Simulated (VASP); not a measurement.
# CrNi (R-3m) in VASP: a series of runs, part 2 of 2

VASP 6.6.1.

### 4 Single point, PBE

Input file INCAR:

```
SYSTEM = CrNi
ALGO     = Fast           ! electronic algorithm
EDIFF    = 1E-6           ! SCF threshold, eV
ENCUT    = 520            ! plane-wave cutoff, eV
GGA      = PE             ! functional
ISIF     = 2              ! what is computed and relaxed
ISMEAR   = 0              ! smearing method
LASPH    = .True.         ! aspherical terms in the spheres
LCHARG   = .False.        ! write CHGCAR
LREAL    = .False.        ! projectors in reciprocal space
LWAVE    = .False.        ! write WAVECAR
NBANDS   = 18             ! bands
NELM     = 100            ! most SCF steps
PREC     = Accurate       ! precision mode
SIGMA    = 0.1            ! smearing width, eV
```

Input file KPOINTS:

```
k-points
0
Gamma
  6 6 6
  0 0 0
```

Input file POSCAR:

```
CrNi
1.0
    1.2444927944      0.7185082499      4.1478027932
   -1.2444927944      0.7185082499      4.1478027932
    0.0000000000     -1.4370164998      4.1478027932
Cr Ni
1 1
Direct
    0.6500000000      0.0760000000      0.4530000000
    1.1500000000      0.5760000000      0.9530000000
```

Potentials or basis: VASP PAW PBE potentials, release 64 (Cr_pv, Ni).

Run with:

```console
$ cat potpaw_PBE.64/Cr_pv/POTCAR potpaw_PBE.64/Ni/POTCAR > POTCAR
$ mpirun -np 1 vasp_std > vasp.out
```

OUTCAR:

```text
SYSTEM = CrNi
   EDIFF = 1E-6
   ENCUT = 520
   GGA = PE
   ISIF = 2
   ISMEAR = 0
   LASPH = .True.
   LREAL = .False.
   NELM = 100
   PREC = Accurate

 ion  position               nearest neighbor table
   1  0.650  0.076  0.453-   2 2.52   2 2.52   2 2.52   2 2.52   2 2.52   2 2.52
   2  0.150  0.576  0.953-   1 2.52   1 2.52   1 2.52   1 2.52   1 2.52   1 2.52

  LATTYP: Found a trigonal (rhomboedric) cell.
 ALAT       =     4.3896793085
 COS(alpha) =     0.8392506664

  Lattice vectors:

 A1 = (   1.2444927944,   0.7185082499,   4.1478027932)
 A2 = (  -1.2444927944,   0.7185082499,   4.1478027932)
 A3 = (   0.0000000000,  -1.4370164998,   4.1478027932)

Analysis of symmetry for initial positions (statically):
=====================================================================
 Subroutine PRICEL returns:
 Original cell was already a primitive cell.

 Routine SETGRP: Setting up the symmetry group for a
 trigonal (rhombohedral) supercell.

 Subroutine GETGRP returns: Found 12 space group operations
 (whereof  1 operations were pure point group operations)
 out of a pool of 12 trial point group operations.

The static configuration has the point symmetry C_1 .
 The point group associated with its full space group is D_3d.

Analysis of symmetry for dynamics (positions and initial velocities):
=====================================================================
 Subroutine PRICEL returns:
 Original cell was already a primitive cell.

 Routine SETGRP: Setting up the symmetry group for a
 trigonal (rhombohedral) supercell.

 Subroutine GETGRP returns: Found 12 space group operations
 (whereof  1 operations were pure point group operations)
 out of a pool of 12 trial point group operations.

The dynamic configuration has the point symmetry C_1 .
 The point group associated with its full space group is D_3d.

 Subroutine INISYM returns: Found 12 space group operations
 (whereof  1 operations are pure point group operations),
 and found     1 'primitive' translations

----------------------------------------------------------------------------------------

                                     Primitive cell

  volume of cell :      22.2533

  direct lattice vectors                    reciprocal lattice vectors
     1.244492794  0.718508250  4.147802793     0.401770104  0.231962078  0.080363834
    -1.244492794  0.718508250  4.147802793    -0.401770104  0.231962078  0.080363834
     0.000000000 -1.437016500  4.147802793     0.000000000 -0.463924156  0.080363834

  length of vectors
     4.389679309  4.389679309  4.389679309     0.470833270  0.470833270  0.470833270

  position of ions in fractional coordinates (direct lattice)
     0.650000000  0.076000000  0.453000000
     0.150000000  0.576000000  0.953000000

  ion indices of the primitive-cell ions
   primitive index   ion index
                 1           1
                 2           2

----------------------------------------------------------------------------------------

 KPOINTS: k-points

Automatic generation of k-mesh.
 Grid dimensions read from file:
 generate k-points for:    6    6    6

 Generating k-lattice:

  Cartesian coordinates                     Fractional coordinates (reciprocal lattice)
     0.066961684  0.038660346  0.013393972     0.166666667  0.000000000  0.000000000
    -0.066961684  0.038660346  0.013393972     0.000000000  0.166666667  0.000000000
     0.000000000 -0.077320693  0.013393972     0.000000000  0.000000000  0.166666667

  Length of vectors
     0.078472212  0.078472212  0.078472212

  Shift w.r.t. Gamma in fractional coordinates (k-lattice)
     0.000000000  0.000000000  0.000000000

 Subroutine IBZKPT returns following result:
 ===========================================

 Found     32 irreducible k-points:

 Following reciprocal coordinates:
            Coordinates               Weight
  0.000000  0.000000  0.000000      1.000000
  0.166667  0.000000 -0.000000      6.000000
  0.333333  0.000000 -0.000000      6.000000
  0.500000  0.000000 -0.000000      3.000000
  0.166667  0.166667 -0.000000      6.000000
  0.333333  0.166667 -0.000000     12.000000
[... 16 lines left out ...]
  0.500000  0.500000  0.166667      6.000000
 -0.333333  0.500000  0.166667     12.000000
 [... further k-points ...]
   k-points           NKPTS =     32   k-points in BZ     NKDIM =     32   number of bands    NBANDS=     18
   number of dos      NEDOS =    301   number of ions     NIONS =      2
   total plane-waves  NPLWV =  46656
   dimension x,y,z NGX =    36 NGY =   36 NGZ =   36
   dimension x,y,z NGXF=    72 NGYF=   72 NGZF=   72
   ions per type =               1   1
   NGX,Y,Z   is equivalent  to a cutoff of  13.63, 13.63, 13.63 a.u.
   NGXF,Y,Z  is equivalent  to a cutoff of  27.27, 27.27, 27.27 a.u.
 SYSTEM =  CrNi
   PREC   = accura    normal or accurate (medium, high low for compatibility)
   ISTART =      0    job   : 0-new  1-cont  2-samecut
   ICHARG =      2    charge: 1-file 2-atom 10-const
   ISPIN  =      1    spin polarized calculation?
   LNONCOLLINEAR =      F non collinear calculations
   LSORBIT =      F    spin-orbit coupling
   LASPH  =      T    aspherical Exc in radial PAW
   ENCUT  =  520.0 eV  38.22 Ry    6.18 a.u.   8.16  8.16  8.16*2*pi/ulx,y,z
   NELM   =    100;   NELMIN=  2; NELMDL= -5     # of ELM steps
   EDIFF  = 0.1E-05   stopping-criterion for ELM
   LREAL  =      F    real-space projection
   EDIFFG = 0.1E-04   stopping-criterion for IOM
   NSW    =      0    number of steps for IOM
   IBRION =     -1    ionic relax: 0-MD 1-quasi-New 2-CG
   NFREE  =      0    steps in history (QN), initial steepest desc. (CG)
   ISIF   =      2    stress and relaxation
   ISYM   =      2    0-nonsym 1-usesym 2-fastsym
   POTIM  = 0.5000    time-step for ionic-motion
   TEBEG  =    0.0;   TEEND  =   0.0 temperature during run
   PSTRESS=    0.0 pullay stress
   NELECT =      22.0000    total number of electrons
   NUPDOWN=      -1.0000    fix difference up-down
   EMIN   =  10.00;   EMAX   =-10.00  energy-range for DOS
   EFERMI =   0.00;   METHOD = LEGACY
   ISMEAR =     0;   SIGMA  =   0.10  broadening in eV -4-tet -1-fermi 0-gaus
   EFERMI_NEDOS =   21; number of points for ismear=-14 and -15
   IALGO  =     68    algorithm
   IMIX   =      4    mixing-type and parameters
     AMIX     =   0.40;   BMIX     =  1.00
     AMIX_MAG =   1.60;   BMIX_MAG =  1.00
  volume/ion in A,a.u.               =      11.13        75.09
  Fermi-wavevector in a.u.,A,eV,Ry     =   1.630865  3.081887 36.187676  2.659719
  Thomas-Fermi vector in A             =   2.723095
   LORBIT       =      0    0 simple, 1 ext, 2 COOP (PROOUT), +10 PAW based schemes
   GGA     = PE    functional components
   LHFCALC =     F    Hartree Fock is set to
   AEXX    =    0.0000 exact exchange contribution
   IVDW    =     0    specifies the selected vdW correction
   LEPSILON=     F    determine dielectric tensor
   LRPA    =     F    only Hartree local field effects (RPA)
 non-spin polarized calculation
 RMM-DIIS sequential band-by-band and
 Gauss-broadening in eV      SIGMA  =   0.10
  energy-cutoff  :      520.00
  volume of cell :       22.25
 maximum number of plane-waves:       609
 NGX is ok and might be reduce to    36
   NGX = 17   NGY = 17   NGZ = 17

 number of electron      22.0000002 magnetization

 Free energy of the ion-electron system (eV)
  ---------------------------------------------------
  ext. energy  EPLUGINS =         0.00000000
  ---------------------------------------------------
  free energy    TOTEN  =       -14.69358779 eV

  energy without entropy =      -14.67999374  energy(sigma->0) =      -14.68679076

 E-fermi :  10.3881     XC(G=0): -13.5186

 val. band max:       10.3725940854   @ k =  -0.1667   0.3333   0.1667
 cond. band min:      10.4496897760   @ k =   0.5000   0.5000  -0.0000
 fundamental gap:      0.0770956906
 Fermi energy:        10.3881118879

 k-point     1 :       0.0000    0.0000    0.0000
  band No.  band energies     occupation
      1     -32.8528      2.00000
      2     -32.2092      2.00000
      3     -32.2092      2.00000
      4       1.7605      2.00000
      5       5.7292      2.00000
      6       8.2422      2.00000
[... 10 lines left out ...]
     17      17.8667      0.00000
     18      30.5322      0.00000
[... 463 lines left out ...]
 k-point    24 :      -0.3333    0.5000    0.1667
  band No.  band energies     occupation
      1     -32.9289      2.00000
      2     -32.7248      2.00000
      3     -32.5099      2.00000
      4       6.0873      2.00000
      5       6.3559      2.00000
      6       6.8134      2.00000
[... 10 lines left out ...]
     17      18.7794      0.00000
     18      21.9790      0.00000

 [... further k-points ...]
[... 5 lines left out ...]
  --------------------------------------------------------------------------------------
  -------------------------------------------------------------------------------------
  Total       -0.0171406     -0.0171406      0.6890543      0.0000000      0.0000000      0.0000000
  in kB       -1.2340784     -1.2340784     49.6101487      0.0000000      0.0000000      0.0000000
  external PRESSURE =      15.7139973 kB  Pullay stress =       0.0000000 kB

 VOLUME and BASIS-vectors are now :
 -----------------------------------------------------------------------------
  energy-cutoff  :      520.00
  volume of cell :       22.25
      direct lattice vectors                 reciprocal lattice vectors
     1.244492794  0.718508250  4.147802793     0.401770104  0.231962078  0.080363834
    -1.244492794  0.718508250  4.147802793    -0.401770104  0.231962078  0.080363834
     0.000000000 -1.437016500  4.147802793     0.000000000 -0.463924156  0.080363834

 POSITION                                       TOTAL-FORCE (eV/Angst)
 -----------------------------------------------------------------------------------
      0.71434     -0.12933      4.89026         0.000000      0.000000      0.000000
     -0.53015     -0.84784      6.96416         0.000000     -0.000000     -0.000000
 -----------------------------------------------------------------------------------
    total drift:                               -0.000002     -0.000000     -0.000001

  FREE ENERGIE OF THE ION-ELECTRON SYSTEM (eV)
  ---------------------------------------------------
  free  energy   TOTEN  =       -14.6935877903 eV

  energy  without entropy=      -14.6799937370  energy(sigma->0) =      -14.68679076
```

Wall time 46 s (1 thread of AMD EPYC 7R13 (Zen 3), shared host); peak memory 0.18 GiB.

What came out:

- Free energy: -14.6936 eV
- Pressure: 1.6 GPa
- Band gap on the k mesh: zero (band 11 reaches 10.62 eV, above the bottom of band 12 at 9.68 eV)

Levels at points of the mesh, in eV from the Fermi level:
```tsv
k point	band 8	band 9	band 10	band 11	band 12	band 13	band 14	band 15
(0.00, 0.00, 0.00)	-1.86	-1.61	-1.61	-0.21	-0.05	-0.05	1.60	1.60
(0.50, 0.00, 0.00)	-2.33	-1.60	-1.11	-0.36	0.64	2.68	2.84	4.43
(0.50, 0.50, 0.00)	-1.86	-0.37	0.06	0.16	1.32	1.58	2.69	3.03
(0.50, 0.50, 0.50)	-2.04	-1.71	-1.25	-1.25	-0.38	-0.38	1.33	1.33
```

Caveat: the k points lie up to 0.49 Å⁻¹ apart; the run has no spin polarisation. Spin polarisation is off, so any magnetic state and its effect on volume and gap are missing.

### 5 Single point, PBE

Input file INCAR:

```
SYSTEM = CrNi
ALGO = Normal
EDIFF = 1E-6
ENCUT = 520
GGA = PE
ISIF = 2
ISMEAR = 0
LASPH = .True.
LCHARG = .True.
LELF = .True.
LREAL = .False.
LVHAR = .True.
LWAVE = .False.
NBANDS = 18
NELM = 100
PREC = Accurate
SIGMA = 0.0018
```

KPOINTS is that of step 4.

Input file POSCAR:

```
CrNi
1.0
    1.2444927944      0.7185082499      4.1478027932
   -1.2444927944      0.7185082499      4.1478027932
    0.0000000000     -1.4370164998      4.1478027932
Cr Ni
1 1
Direct
    0.0000000000      0.0000000000      0.0000000000
    0.5000000000      0.5000000000      0.5000000000
```

Run with:

```console
$ cat potpaw_PBE.64/Cr_pv/POTCAR potpaw_PBE.64/Ni/POTCAR > POTCAR
$ mpirun -np 1 vasp_std > vasp.out
```

Wall time 42 s (1 thread of AMD EPYC 7R13 (Zen 3), shared host); peak memory 0.17 GiB.

The run converged. Its results:

```yaml
Free_energy: -14.6866 eV
Pressure: 1.4 GPa
Band_gap_on_the_k_mesh: zero (band 11 reaches 10.62 eV, above the bottom of band 12 at 9.69 eV)
```

Stress tensor (GPa, compression positive):
```
-0.46  0.00  0.00
 0.00 -0.46  0.00
 0.00  0.00  5.09
```

Levels at points of the mesh, in eV from the Fermi level:
| k point | band 7 | band 8 | band 9 | band 10 | band 11 | band 12 | band 13 | band 14 | band 15 | band 16 |
| --- | --- | --- | --- | --- | --- | --- | --- | --- | --- | --- |
| (0.00, 0.00, 0.00) | -2.14 | -1.84 | -1.59 | -1.59 | -0.19 | -0.02 | -0.02 | 1.63 | 1.63 | 7.25 |
| (0.50, 0.00, 0.00) | -2.94 | -2.31 | -1.58 | -1.09 | -0.36 | 0.66 | 2.71 | 2.86 | 4.44 | 7.25 |
| (0.50, 0.50, 0.00) | -1.99 | -1.84 | -0.36 | 0.08 | 0.18 | 1.34 | 1.60 | 2.72 | 3.05 | 7.23 |
| (0.50, 0.50, 0.50) | -2.04 | -2.04 | -1.69 | -1.24 | -1.24 | -0.35 | -0.35 | 1.36 | 1.36 | 7.26 |

Caveat: the k points lie up to 0.49 Å⁻¹ apart; the run has no spin polarisation. Spin polarisation is off, so any magnetic state and its effect on volume and gap are missing.

### 6 Single point, PBE, collinear spin, ferromagnetic start

Input file INCAR:

```
PREC = Accurate
ENCUT = 520
EDIFF = 1E-6
ISMEAR = 0
SIGMA = 0.1
LREAL = False
LASPH = True
NELM = 150
ALGO = Normal
ISIF = 2
LWAVE = False
LCHARG = True
ISPIN = 2
MAGMOM = 3 2
LORBIT = 11
LMAXMIX = 4
GGA = PE
LELF = True
LVHAR = True
NBANDS = 22
```

Input file KPOINTS:

```
Automatic mesh
0
Gamma
  6 6 6
```

POSCAR is that of step 5.

Potentials or basis: VASP PAW PBE potentials, release 64 (Cr_pv, Ni).

Run with:

```console
$ cat potpaw_PBE.64/Cr_pv/POTCAR potpaw_PBE.64/Ni/POTCAR > POTCAR
$ mpirun -np 1 vasp_std > vasp.out
```

Run time: 1.7 min. Hardware: 1 thread of AMD EPYC 7R13 (Zen 3), shared host; peak memory 0.22 GiB.

Results (log left out):

| Quantity | Value |
| --- | --- |
| Free energy | -14.6936 eV |
| Pressure | 1.5 GPa |
| Band gap on the k mesh | zero (filled and empty bands overlap) |
| Net moment | 0.00 μB per cell |
| Valence electrons inside the program's atomic spheres | Cr 11.01; Ni 9.41 |

Stress tensor (GPa, compression positive):
```
-0.24  0.00  0.00
 0.00 -0.24  0.00
 0.00  0.00  4.84
```

Levels at points of the mesh, in eV from the Fermi level:
Spin up:
| k point | band 7 | band 8 | band 9 | band 10 | band 11 | band 12 | band 13 | band 14 | band 15 | band 16 |
| --- | --- | --- | --- | --- | --- | --- | --- | --- | --- | --- |
| (0.00, 0.00, 0.00) | -2.15 | -1.86 | -1.61 | -1.61 | -0.21 | -0.05 | -0.05 | 1.60 | 1.60 | 7.22 |
| (0.50, 0.00, 0.00) | -2.96 | -2.33 | -1.60 | -1.11 | -0.36 | 0.64 | 2.68 | 2.84 | 4.43 | 7.23 |
| (0.50, 0.50, 0.00) | -2.01 | -1.86 | -0.37 | 0.06 | 0.16 | 1.32 | 1.58 | 2.69 | 3.03 | 7.21 |
| (0.50, 0.50, 0.50) | -2.04 | -2.04 | -1.71 | -1.25 | -1.25 | -0.38 | -0.38 | 1.33 | 1.33 | 7.23 |
Spin down:
```tsv
k point	band 7	band 8	band 9	band 10	band 11	band 12	band 13	band 14	band 15	band 16
(0.00, 0.00, 0.00)	-2.15	-1.86	-1.61	-1.61	-0.21	-0.05	-0.05	1.60	1.60	7.22
(0.50, 0.00, 0.00)	-2.96	-2.33	-1.60	-1.11	-0.36	0.64	2.68	2.84	4.43	7.23
(0.50, 0.50, 0.00)	-2.01	-1.86	-0.37	0.06	0.16	1.32	1.58	2.69	3.03	7.21
(0.50, 0.50, 0.50)	-2.04	-2.04	-1.71	-1.25	-1.25	-0.38	-0.38	1.33	1.33	7.23
```

Caveat: the k points lie up to 0.49 Å⁻¹ apart; the starting moments collapsed, and a magnetic state may lie lower.
